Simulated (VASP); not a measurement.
Input of a VASP 6.6.1 run:

Contents of INCAR:

```
SYSTEM = Tl2Te
PREC = Accurate
ENCUT = 500
EDIFF = 1E-6
ISMEAR = 0
SIGMA = 0.02
LREAL = .False.
LASPH = .True.
NELM = 120
ALGO = Normal
ISIF = 2
LWAVE = .False.
LCHARG = .False.
GGA = CA
NBANDS = 23
GGA_COMPAT = .False.
```

File KPOINTS:

```
regular mesh
0
Gamma
  6 6 6
  0 0 0
```

The input POSCAR:

```
Tl2Te
1.0
    0.0000000000      3.7942000000      3.7942000000
    3.7942000000      0.0000000000      3.7942000000
    3.7942000000      3.7942000000      0.0000000000
Te Tl
1 2
Direct
    0.0000000000      0.0000000000      0.0000000000
    0.2500000000      0.2500000000      0.2500000000
    0.7500000000      0.7500000000      0.7500000000
```

Potentials or basis: VASP PAW LDA potentials, release 64 (Te, Tl_d).

Run with:

```console
$ cat potpaw_LDA.64/Te/POTCAR potpaw_LDA.64/Tl_d/POTCAR > POTCAR
$ mpirun -np 1 vasp_std > vasp.out
```

**Question.** Predict the pressure.

**Answer.** -0.3 GPa.

**Question.** Estimate the band gap on the k mesh.

**Answer.** 0.43 eV.

Caveat: spin-orbit coupling is left out, which moves the levels of the heavy elements. A k mesh can miss the band edges.

The LDA single point behind this (3 atoms in its input) needed 27 s of wall time on one MPI rank of Intel Xeon (Emerald Rapids). The host was shared, so the time is rough.
